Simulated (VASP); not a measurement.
# Al3Ga4N7 in VASP: a series of runs

The runs below take Al3Ga4N7 through single point, molecular dynamics, with PBE.

All numbers are computed with VASP 6.6.1; they aren't measurements. Logs are shortened: lines on timing, memory, paths and dates and some standing lists are left out, and cuts for length are marked.

## Step 1: The cell of the first run

The cell holds an amorphous packing of atoms, 14 atoms: a = 5.424 Å, b = 5.677 Å, c = 5.504 Å, α = 86.24°, β = 92.15°, γ = 90.49°.

## Step 2: Single point, PBE

INCAR

```
ALGO = Normal ; EDIFF = 1E-7
ENCUT = 520 ; GGA = PE
ISIF = 2 ; ISMEAR = -1
ISYM = 0 ; LASPH = True
LCHARG = False ; LREAL = False
LWAVE = False ; NBANDS = 61
NELM = 60 ; PREC = Accurate
SIGMA = 0.05
```

KPOINTS

```
Automatic mesh
0
Gamma
  1 1 1
  0.25 0.25 0.25
```

POSCAR

```
Al3Ga4N7
1.0
    5.4234100000     -0.0218160000     -0.1020990000
   -0.0218160000      5.6737360000      0.1832450000
   -0.1020990000      0.1832450000      5.4998890000
Al N Ga
3 7 4
Direct
    0.6014579634      0.4839355403      0.2804982952
    0.1561387784      0.7316973541      0.5512385307
    0.0437254577      0.4805753184      0.0639658912
    0.4656399339      0.9762885464      0.5898056082
    0.7608275602      0.2380227626      0.0789047292
    0.8010623413      0.5517519570      0.5308523275
    0.9734848148      1.0059643534      0.5827301039
    0.7737327429      0.7003738053      0.0673125115
    0.2662201550      0.4849379006      0.8134423015
    0.2679600366      0.5120845353      0.3217514974
    0.7231288814      0.9668310952      0.3631771062
    0.7183537616     -0.0079642221      0.8454609910
    0.2009957877      0.2697538753      0.5777491909
    0.6092575258      0.4748384698      0.8013230465
```

Potentials or basis: VASP PAW PBE potentials, release 64 (Al, N, Ga_d).

Started as:

```sh
$ cat potpaw_PBE.64/Al/POTCAR potpaw_PBE.64/N/POTCAR potpaw_PBE.64/Ga_d/POTCAR > POTCAR
$ mpirun -np 1 vasp_std > vasp.out
```

OUTCAR:

```text
EDIFF = 1E-7
   ENCUT = 520
   GGA = PE
   ISIF = 2
   ISMEAR = -1
   ISYM = 0
   LASPH = True
   LREAL = False
   NELM = 60
   PREC = Accurate

 ion  position               nearest neighbor table
   1  0.601  0.484  0.280-   6 1.78  10 1.84   8 1.91   5 2.05  14 2.64   3 2.72  14 2.86  11 2.88
                            13 2.97  11 3.02   3 3.21   2 3.26
   2  0.156  0.732  0.551-   7 1.87  10 1.95   9 2.02   6 2.18   4 2.18  13 2.63  11 2.84  13 3.07
                            14 3.10   3 3.16   3 3.16   1 3.26
   3  0.044  0.481  0.064-  10 1.85   9 1.87   8 1.93   5 2.05   1 2.72  14 2.72  13 3.09   2 3.16
                             2 3.16   1 3.21
   4  0.466  0.976  0.590-  11 1.91  12 1.93   2 2.18  13 2.20
   5  0.761  0.238  0.079-  12 1.97   3 2.05   1 2.05  14 2.11  11 2.14
   6  0.801  0.552  0.531-   1 1.78  14 1.87   2 2.18
   7  0.973  0.006  0.583-  11 1.81   2 1.87  13 1.93  12 2.04
   8  0.774  0.700  0.067-   1 1.91   3 1.93  12 2.01  14 2.17  11 2.32
   9  0.266  0.485  0.813-  13 1.86   3 1.87  14 1.87   2 2.02
  10  0.268  0.512  0.322-   1 1.84   3 1.85  13 1.95   2 1.95
  11  0.723  0.967  0.363-   7 1.81   4 1.91   5 2.14   8 2.32  12 2.67   2 2.84  12 2.84   1 2.88
                             1 3.02
  12  0.718  0.992  0.845-   4 1.93   5 1.97   8 2.01   7 2.04  11 2.67  14 2.80  11 2.84
  13  0.201  0.270  0.578-   9 1.86   7 1.93  10 1.95   4 2.20   2 2.63  14 2.78   1 2.97   2 3.07
                             3 3.09
  14  0.609  0.475  0.801-   9 1.87   6 1.87   5 2.11   8 2.17   1 2.64   3 2.72  13 2.78  12 2.80
                             1 2.86   2 3.10

IMPORTANT INFORMATION: All symmetrisations will be switched off!
NOSYMM: (Re-)initialisation of all symmetry stuff for point group C_1.

----------------------------------------------------------------------------------------

                                     Primitive cell

  volume of cell :     168.9940

  direct lattice vectors                    reciprocal lattice vectors
     5.423410000 -0.021816000 -0.102099000     0.184452335  0.000599290  0.003404175
    -0.021816000  5.673736000  0.183245000     0.000599290  0.176442520 -0.005867577
    -0.102099000  0.183245000  5.499889000     0.003404175 -0.005867577  0.182080541

  length of vectors
     5.424414823  5.676736286  5.503887894     0.184484718  0.176541073  0.182206862

  position of ions in fractional coordinates (direct lattice)
     0.601457963  0.483935540  0.280498295
     0.156138778  0.731697354  0.551238531
     0.043725458  0.480575318  0.063965891
     0.465639934  0.976288546  0.589805608
     0.760827560  0.238022763  0.078904729
     0.801062341  0.551751957  0.530852327
     0.973484815  0.005964353  0.582730104
     0.773732743  0.700373805  0.067312511
     0.266220155  0.484937901  0.813442301
     0.267960037  0.512084535  0.321751497
     0.723128881  0.966831095  0.363177106
     0.718353762  0.992035778  0.845460991
     0.200995788  0.269753875  0.577749191
     0.609257526  0.474838470  0.801323047

  ion indices of the primitive-cell ions
   primitive index   ion index
                 1           1
                 2           2
                 3           3
                 4           4
                 5           5
                 6           6
                 7           7
                 8           8
                 9           9
                10          10
                11          11
                12          12
                13          13
                14          14

----------------------------------------------------------------------------------------

 KPOINTS: Automatic mesh

Automatic generation of k-mesh.
 Grid dimensions read from file:
 generate k-points for:    1    1    1

 Generating k-lattice:

  Cartesian coordinates                     Fractional coordinates (reciprocal lattice)
     0.184452335  0.000599290  0.003404175     1.000000000 -0.000000000  0.000000000
     0.000599290  0.176442520 -0.005867577     0.000000000  1.000000000  0.000000000
     0.003404175 -0.005867577  0.182080541     0.000000000  0.000000000  1.000000000

  Length of vectors
     0.184484718  0.176541073  0.182206862

  Shift w.r.t. Gamma in fractional coordinates (k-lattice)
     0.250000000  0.250000000  0.250000000

 Subroutine IBZKPT returns following result:
 ===========================================

 Found      1 irreducible k-points:

 Following reciprocal coordinates:
            Coordinates               Weight
  0.250000  0.250000  0.250000      2.000000
   k-points           NKPTS =      1   k-points in BZ     NKDIM =      1   number of bands    NBANDS=     61
   number of dos      NEDOS =    301   number of ions     NIONS =     14
   total plane-waves  NPLWV =  70560
   dimension x,y,z NGX =    40 NGY =   42 NGZ =   42
   dimension x,y,z NGXF=    80 NGYF=   84 NGZF=   84
   ions per type =               3   7   4
   NGX,Y,Z   is equivalent  to a cutoff of  12.26, 12.30, 12.69 a.u.
   NGXF,Y,Z  is equivalent  to a cutoff of  24.52, 24.60, 25.37 a.u.
 SYSTEM =  unknown system
   PREC   = accura    normal or accurate (medium, high low for compatibility)
   ISTART =      0    job   : 0-new  1-cont  2-samecut
   ICHARG =      2    charge: 1-file 2-atom 10-const
   ISPIN  =      1    spin polarized calculation?
   LNONCOLLINEAR =      F non collinear calculations
   LSORBIT =      F    spin-orbit coupling
   LASPH  =      T    aspherical Exc in radial PAW
   ENCUT  =  520.0 eV  38.22 Ry    6.18 a.u.  10.09 10.55 10.23*2*pi/ulx,y,z
   NELM   =     60;   NELMIN=  2; NELMDL= -5     # of ELM steps
   EDIFF  = 0.1E-06   stopping-criterion for ELM
   LREAL  =      F    real-space projection
   EDIFFG = 0.1E-05   stopping-criterion for IOM
   NSW    =      0    number of steps for IOM
   IBRION =     -1    ionic relax: 0-MD 1-quasi-New 2-CG
   NFREE  =      0    steps in history (QN), initial steepest desc. (CG)
   ISIF   =      2    stress and relaxation
   ISYM   =      0    0-nonsym 1-usesym 2-fastsym
   POTIM  = 0.5000    time-step for ionic-motion
   TEBEG  =    0.0;   TEEND  =   0.0 temperature during run
   PSTRESS=    0.0 pullay stress
   NELECT =      96.0000    total number of electrons
   NUPDOWN=      -1.0000    fix difference up-down
   EMIN   =  10.00;   EMAX   =-10.00  energy-range for DOS
   EFERMI =   0.00;   METHOD = LEGACY
   ISMEAR =    -1;   SIGMA  =   0.05  broadening in eV -4-tet -1-fermi 0-gaus
   EFERMI_NEDOS =   21; number of points for ismear=-14 and -15
   IALGO  =     38    algorithm
   IMIX   =      4    mixing-type and parameters
     AMIX     =   0.40;   BMIX     =  1.00
     AMIX_MAG =   1.60;   BMIX_MAG =  1.00
  volume/ion in A,a.u.               =      12.07        81.46
  Fermi-wavevector in a.u.,A,eV,Ry     =   1.355839  2.562164 25.011584  1.838300
  Thomas-Fermi vector in A             =   2.482893
   LORBIT       =      0    0 simple, 1 ext, 2 COOP (PROOUT), +10 PAW based schemes
   GGA     = PE    functional components
   LHFCALC =     F    Hartree Fock is set to
   AEXX    =    0.0000 exact exchange contribution
   IVDW    =     0    specifies the selected vdW correction
   LEPSILON=     F    determine dielectric tensor
   LRPA    =     F    only Hartree local field effects (RPA)
 non-spin polarized calculation
  energy-cutoff  :      520.00
  volume of cell :      168.99
 maximum number of plane-waves:      4554
 NGX is ok and might be reduce to    40
   NGX = 21   NGY = 21   NGZ = 21

 number of electron      96.0000014 magnetization

 Free energy of the ion-electron system (eV)
  ---------------------------------------------------
  ext. energy  EPLUGINS =         0.00000000
  ---------------------------------------------------
  free energy    TOTEN  =       -86.89177334 eV

  energy without entropy =      -86.89177334  energy(sigma->0) =      -86.89177334

 E-fermi :   6.1535     XC(G=0): -10.7017

 val. band max:        4.8843505887   @ k =   0.2500   0.2500   0.2500
 cond. band min:       8.1403133747   @ k =   0.2500   0.2500   0.2500
 fundamental gap:      3.2559627861
 Fermi energy:         6.1534946927

 k-point     1 :       0.2500    0.2500    0.2500
  band No.  band energies     occupation
      1     -10.6617      2.00000
      2     -10.2725      2.00000
      3     -10.1225      2.00000
      4      -9.7169      2.00000
      5      -9.5371      2.00000
      6      -9.4663      2.00000
[... 52 lines left out ...]
     59      12.6120      0.00000
     60      12.8625      0.00000
 [bands above 60 left out]

------------------------ aborting loop because EDIFF is reached ----------------------------------------

  FORCE on cell =-STRESS in cart. coord.  units (eV):
  Direction    XX          YY          ZZ          XY          YZ          ZX
  --------------------------------------------------------------------------------------
  -------------------------------------------------------------------------------------
  Total        4.5082336     -1.7835233     12.7762686     -0.8614366     -0.4599287      5.3560571
  in kB       42.7410987    -16.9090052    121.1276543     -8.1670011     -4.3604344     50.7790383
  external PRESSURE =      48.9865826 kB  Pullay stress =       0.0000000 kB

 VOLUME and BASIS-vectors are now :
 -----------------------------------------------------------------------------
  energy-cutoff  :      520.00
  volume of cell :      168.99
      direct lattice vectors                 reciprocal lattice vectors
     5.423410000 -0.021816000 -0.102099000     0.184452335  0.000599290  0.003404175
    -0.021816000  5.673736000  0.183245000     0.000599290  0.176442520 -0.005867577
    -0.102099000  0.183245000  5.499889000     0.003404175 -0.005867577  0.182080541

 POSITION                                       TOTAL-FORCE (eV/Angst)
 -----------------------------------------------------------------------------------
      3.22276      2.78400      1.56998         0.210450      0.203398     -0.947478
      0.77456      4.24906      3.14989         0.557634     -0.356330      0.950331
      0.22013      2.73742      0.43540         0.382294      0.134134      0.314948
      2.44384      5.63712      3.37522        -1.372900      0.549414     -0.347613
      4.11303      1.34834      0.39990        -0.229049      0.325765     -0.023000
      4.27825      3.21030      2.93895         0.559107     -0.457597      1.250600
      5.21998      0.11938      3.10665         1.667545      0.738846      1.533433
      4.17412      3.96919      0.41955        -0.526527      1.426261     -0.457687
      1.35019      2.89466      4.53552        -1.032404      0.916080      0.637015
      1.40923      2.95855      1.83608        -0.189018      0.032711     -0.387017
      3.86365      5.53632      2.10077        -0.973373     -0.764317     -1.857713
      3.78796      5.76780      4.75838         0.875196     -1.095134     -0.149656
      1.02521      1.63200      3.20647        -0.822952     -2.834352     -0.859913
      3.21208      2.82765      4.43200         0.893996      1.181120      0.343750
 -----------------------------------------------------------------------------------
    total drift:                                0.001094     -0.000968     -0.000075

  FREE ENERGIE OF THE ION-ELECTRON SYSTEM (eV)
  ---------------------------------------------------
  free  energy   TOTEN  =       -86.8917733409 eV

  energy  without entropy=      -86.8917733409  energy(sigma->0) =      -86.89177334
```

Wall time 22 s (1 thread of Intel Xeon Platinum 8488C (Sapphire Rapids), shared host); peak memory 0.24 GiB.

What came out:

```yaml
Free_energy: -86.8918 eV
Pressure: 4.9 GPa
Largest_force: 3.074 eV/Å
Band_gap_on_the_k_mesh: 3.26 eV
```

Forces in eV/Å, atoms in the order of the input:
```
Al   0.210  0.203 -0.947
Al   0.558 -0.356  0.950
Al   0.382  0.134  0.315
N   -1.373  0.549 -0.348
N   -0.229  0.326 -0.023
N    0.559 -0.458  1.251
N    1.668  0.739  1.533
N   -0.527  1.426 -0.458
N   -1.032  0.916  0.637
N   -0.189  0.033 -0.387
Ga  -0.973 -0.764 -1.858
Ga   0.875 -1.095 -0.150
Ga  -0.823 -2.834 -0.860
Ga   0.894  1.181  0.344
```

Levels at points of the mesh, in eV from the valence-band top:
| k point | band 46 | band 47 | band 48 | band 49 | band 50 | band 51 |
| --- | --- | --- | --- | --- | --- | --- |
| (0.25, 0.25, 0.25) | -0.75 | -0.39 | 0.00 | 3.26 | 4.27 | 4.61 |

Caveat: the k points lie up to 1.16 Å⁻¹ apart.

[end of part 1 of 2]
